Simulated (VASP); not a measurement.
A run of VASP 6.6.1 is set up as follows.

INCAR

```
PREC = Accurate
ENCUT = 600
EDIFF = 1E-6
ISMEAR = 0
SIGMA = 0.1
LREAL = F
LASPH = T
NELM = 60
ALGO = Normal
ISIF = 3
LWAVE = F
LCHARG = F
GGA = PE
IBRION = 2
NSW = 90
EDIFFG = -0.04
```

File KPOINTS:

```
regular mesh
0
Gamma
  6 6 6
```

POSCAR

```
TePb3Se2
1.0
   -2.2135152200      2.2135152200      9.3911497300
    2.2135152200     -2.2135152200      9.3911497300
    2.2135152200      2.2135152200     -9.3911497300
Te Pb Se
1 3 2
Direct
    0.0000000000      0.0000000000      0.0000000000
    0.8333333300      0.8333333300      0.0000000000
    0.5000000000      0.5000000000      0.0000000000
    0.1666666700      0.1666666700      0.0000000000
    0.6666666700      0.6666666700      0.0000000000
    0.3333333300      0.3333333300      0.0000000000
```

Potentials or basis: VASP PAW PBE potentials, release 64 (Te, Pb_d, Se).

Launch:

```bash
$ cat potpaw_PBE.64/Te/POTCAR potpaw_PBE.64/Pb_d/POTCAR potpaw_PBE.64/Se/POTCAR > POTCAR
$ mpirun -np 1 vasp_std > vasp.out
```

Task: What does it give for the band gap on the k mesh?

Result: 0.42 eV.

Task: Estimate the relaxed volume.

Result: 32.00 Å³/atom.

Task: Predict the relaxed cell.

Result: a = 10.026 Å, b = 10.026 Å, c = 10.026 Å, α = 154.10°, β = 154.10°, γ = 36.95°.

Stress tensor (GPa, compression positive):
```
-0.08  0.00  0.00
 0.00 -0.08  0.00
 0.00  0.00 -0.18
```

Caveat: spin-orbit coupling is left out, which moves the levels of the heavy elements. A k mesh can miss the band edges.

Cost: the PBE cell relaxation behind this (6 atoms in its input) took 36 min of wall time on one MPI rank of Intel Xeon 6975P-C (Granite Rapids). The host was shared, so the time is rough.
